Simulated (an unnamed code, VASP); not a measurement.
## Two plane-wave programs on Si11O20

```
Si O
1.0
     7.19368    0.00000    0.00000
     0.00000    7.19368    0.00000
     0.00000    0.00000   12.12717
Si O
11 20
Direct
  0.00451 0.00968 0.99979
  0.21780 0.00123 0.78793
  0.50666 0.29490 0.70350
  0.99300 0.18246 0.22285
  0.28517 0.48010 0.28932
  0.50088 0.51610 0.49664
  0.69651 0.48154 0.28233
  0.99134 0.76963 0.19964
  0.50681 0.70370 0.71488
  0.79632 0.00157 0.78615
  0.00817 0.97058 0.54893
  0.00425 0.18098 0.08740
  0.68092 0.52051 0.41476
  0.31343 0.51931 0.42084
  0.00215 0.81420 0.06743
  0.00769 0.99314 0.72938
  0.98807 0.96740 0.26642
  0.80457 0.28691 0.26107
  0.80318 0.65325 0.22330
  0.17489 0.28542 0.27223
  0.17292 0.65124 0.23401
  0.50452 0.69352 0.58068
  0.18779 0.02016 0.92048
  0.82335 0.02197 0.91881
  0.50448 0.32641 0.57096
  0.48830 0.46504 0.23006
  0.50766 0.49488 0.76645
  0.32333 0.80934 0.76111
  0.32280 0.18228 0.74204
  0.69184 0.80924 0.75893
  0.69193 0.18212 0.73919
```

Alike in both runs: functional PBE; k mesh 2 × 2 × 1; occupations gaussian, width 0.02 eV; no spin polarisation.

The unnamed code relaxed the structure, and its values are those at the end. VASP's run is a single point on that final structure, the one shown.

|  | VASP | unnamed code |
| --- | --- | --- |
| version | VASP 6.6.1 | unnamed code |
| potentials or method | VASP PAW PBE potentials, release 64 (Si, O) | scalar-relativistic, plane waves, PAW |
| plane-wave cutoff (eV) | 520 | 420 |
| valence electrons in the cell | 164 | 164 |

VASP gave:

| Quantity | Value |
| --- | --- |
| rms of the force components (eV/Å) | 0.017 |

What did the unnamed code give for the same quantities?

rms of the force components (eV/Å): 0.008.

The functional is the same, so the differences come from potentials, cutoffs and numerics.

The k mesh is coarse, so the values compare programs but aren't converged.

Time and hardware:

- unnamed code: 241 s of wall time on 2 threads of an Arm Neoverse V1, started by `dft run input.yaml --threads 2 --pin off --max-ram 5120MiB --backend cpu --events-out ev --progress --plain --runs-dir out`.

Each time is that of a single run on a shared host, so it is rough. The unnamed code's time covers its whole relaxation, of 23 steps. The unnamed code was a development build.
